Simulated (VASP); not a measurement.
Here is a VASP 6.6.1 calculation.

The input INCAR:

```
ALGO = Fast
EDIFF = 1E-6
ENCUT = 520
GGA = PE
ISIF = 2
ISMEAR = 0
LASPH = T
LCHARG = F
LREAL = F
LWAVE = F
NBANDS = 38
NELM = 80
PREC = Accurate
SIGMA = 0.1
```

Contents of KPOINTS:

```
k-points
0
Gamma
  8 8 4
```

POSCAR

```
Cs3As2Au2
1.0
    4.5984909256      0.0000000000      0.0000000000
    0.0000000000      4.5984909256      0.0000000000
    0.0000000000      0.0000000000     18.3099732792
Cs As Au
3 2 2
Direct
    0.0000000000      0.5000000000      0.2220172698
    0.5000000000      0.0000000000      0.7779827302
    0.0000000000      0.0000000000      0.5000000000
    0.0000000000      0.5000000000      0.8746670231
    0.5000000000      0.0000000000      0.1253329769
    0.0000000000      0.0000000000      0.9246091592
    0.0000000000      0.0000000000      0.0753908408
```

Potentials or basis: VASP PAW PBE potentials, release 64 (Cs_sv, As, Au).

The run is started by

```bash
$ cat potpaw_PBE.64/Cs_sv/POTCAR potpaw_PBE.64/As/POTCAR potpaw_PBE.64/Au/POTCAR > POTCAR
$ mpirun -np 1 vasp_std > vasp.out
```

Predict the pressure.

0.0 GPa.

What does it give for the largest force?

0.012 eV/Å.

Forces in eV/Å, atoms in the order of the input:
```
Cs   0.000  0.000  0.012
Cs   0.000  0.000 -0.012
Cs   0.000  0.000  0.000
As   0.000  0.000  0.002
As   0.000  0.000 -0.002
Au   0.000  0.000  0.012
Au   0.000  0.000 -0.012
```

Cost: the PBE single point behind this (7 atoms in its input) took 17 min of wall time on one MPI rank of Intel Xeon 8259CL. The host was shared with other jobs, which can slow a run.
